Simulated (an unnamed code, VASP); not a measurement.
One calculation of TiO2, two programs

Contents of INCAR:

```
SYSTEM = TiO2
PREC     = Accurate       ! precision mode
ENCUT    = 520            ! plane-wave cutoff, eV
EDIFF    = 1E-6           ! SCF threshold, eV
ISMEAR   = 0              ! smearing method
SIGMA    = 0.05           ! smearing width, eV
LREAL    = .FALSE.        ! projectors in reciprocal space
LASPH    = .TRUE.         ! aspherical terms in the spheres
NELM     = 150            ! most SCF steps
ALGO     = Normal         ! electronic algorithm
ISIF     = 2              ! what is computed and relaxed
LWAVE    = .FALSE.        ! write WAVECAR
LCHARG   = .FALSE.        ! write CHGCAR
LMAXMIX  = 4              ! l up to which the mixer works
LDAU     = .TRUE.         ! DFT+U
LDAUTYPE = 2            
LDAUL    = 2 -1           ! shell
LDAUU    = 4 0            ! U, eV
LDAUJ    = 0 0          
LDAUPRINT= 1            
GGA      = PE             ! functional
NBANDS   = 33             ! bands
```

Contents of KPOINTS:

```
Automatic mesh
0
G
  8 8 8
  0 0 0
```

POSCAR

```
TiO2
1.0
   -2.0041000000      2.0041000000      5.0203000000
    2.0041000000     -2.0041000000      5.0203000000
    2.0041000000      2.0041000000     -5.0203000000
Ti O
2 4
Direct
    0.0000000000      0.0000000000      0.0000000000
    0.7500000000      0.2500000000      0.5000000000
    0.2052277854      0.2052277854      0.0000000000
    0.9552277854      0.4552277854      0.5000000000
    0.5447722146      0.0447722146      0.5000000000
    0.7947722146      0.7947722146      0.0000000000
```

Input for the unnamed code:

```yaml
crystal:
  lattice:
    - [-2.0041, 2.0041, 5.0203]
    - [2.0041, -2.0041, 5.0203]
    - [2.0041, 2.0041, -5.0203]
  atoms:
    - { symbol: Ti, position: [0.0, 0.0, 0.0] }
    - { symbol: Ti, position: [0.75, 0.25, 0.5] }
    - { symbol: O, position: [0.2052277854, 0.2052277854, 0.0] }
    - { symbol: O, position: [0.9552277854, 0.4552277854, 0.5] }
    - { symbol: O, position: [0.5447722146, 0.0447722146, 0.5] }
    - { symbol: O, position: [0.7947722146, 0.7947722146, 0.0] }
basis:
  ecutwfc: 520.0
kpoints:
  mp_grid: { grid: [8, 8, 8] }
hamiltonian:
  xc: pbe
  pseudopotentials: { kind: paw, paw: { folder: soft_1 } }
  hubbard: { sites: [{ species: Ti, l: d, u_eff: 4.0 }] }
scf:
  occupations: { method: gaussian, width: 0.05 }
output:
  forces: true
  stress: true
  eigenvalues: true
```

Alike in both runs: task single point; functional PBE; k mesh 8 × 8 × 8; occupations gaussian, width 0.05 eV; no spin polarisation; Hubbard terms Ti d U = 4.0 eV.

```csv
,VASP,unnamed code
version,VASP 6.6.1,unnamed code
potentials or method,"VASP PAW PBE potentials, release 64 (Ti_sv, O)","scalar-relativistic, plane waves, PAW"
plane-wave cutoff (eV),520,520
valence electrons in the cell,48,48
```

The unnamed code gave:

* gap on the k mesh at the Fermi level (eV): 2.29
* least direct gap on the mesh (eV): 2.52
* pressure (GPa): -18.8
* traceless stress, the component that is largest in VASP (GPa): 0.73
* rms of the force components (eV/Å): 0.220

Problem. Estimate VASP's values.

Solution. gap on the k mesh at the Fermi level (eV): 2.32; least direct gap on the mesh (eV): 2.55; pressure (GPa): -16.2; traceless stress, the component that is largest in VASP (GPa): 0.61; rms of the force components (eV/Å): 0.150.

The programs project onto different local orbitals, so the same U acts differently, and such runs can settle in different states. Atom by atom the forces differ by 0.069 eV/Å (rms over components).

How long it took:

|  | unnamed code | VASP |
| --- | --- | --- |
| wall time | 11 s | not given |
| run on | 2 threads | 1 core |
| processor | Arm Neoverse V1 | Intel Xeon 8259CL |
| launch command | `dft run input.yaml --threads 2 --pin off --max-ram 4096MiB --backend cpu --events-out ev --progress --plain --runs-dir out` | `mpirun -np 1 vasp_std > vasp.out` |

Each run was timed once on a host shared with other jobs, which can slow it. A time includes anything else that the run computed. The unnamed code was a development build. These times show the scale of the cost.
